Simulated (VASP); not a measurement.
A run of VASP 6.6.1:

The input INCAR:

```
PREC     = Accurate       # precision mode
ENCUT    = 500            # plane-wave cutoff, eV
EDIFF    = 1E-6           # SCF threshold, eV
ISMEAR   = 0              # smearing method
SIGMA    = 0.2            # smearing width, eV
LREAL    = F              # projectors in reciprocal space
LASPH    = T              # aspherical terms in the spheres
NELM     = 120            # most SCF steps
ALGO     = Normal         # electronic algorithm
ISIF     = 2              # what is computed and relaxed
LWAVE    = F              # write WAVECAR
LCHARG   = T              # write CHGCAR
GGA      = PE             # functional
LELF     = T              # ELF
LVHAR    = T            
NBANDS   = 14             # bands
GGA_COMPAT= F
```

The input KPOINTS:

```
regular mesh
0
Gamma
  6 6 5
```

Contents of POSCAR:

```
Si2As
1.0
    4.1035449330      0.0000000033      0.0000000000
   -2.0517724693      3.5537741559      0.0000000000
    0.0000000000      0.0000000000      3.5352419431
Si As
2 1
Direct
    0.3333333333      0.6666666667      0.5000000000
    0.6666666667      0.3333333333      0.5000000000
    0.0000000000      0.0000000000      0.0000000000
```

Potentials or basis: VASP PAW PBE potentials, release 64 (Si, As).

The run is started by

```bash
$ cat potpaw_PBE.64/Si/POTCAR potpaw_PBE.64/As/POTCAR > POTCAR
$ mpirun -np 1 vasp_std > vasp.out
```

Hardware: 1 thread of Intel(R) Xeon(R) 6975P-C (Granite Rapids), on a shared host.

Question: How long does it take, and how much memory?

Answer: It took 6.6 s on 1 thread of Intel(R) Xeon(R) 6975P-C (Granite Rapids) (shared host), peak memory 0.16 GiB. Counts: scf iterations 12, k points 21.
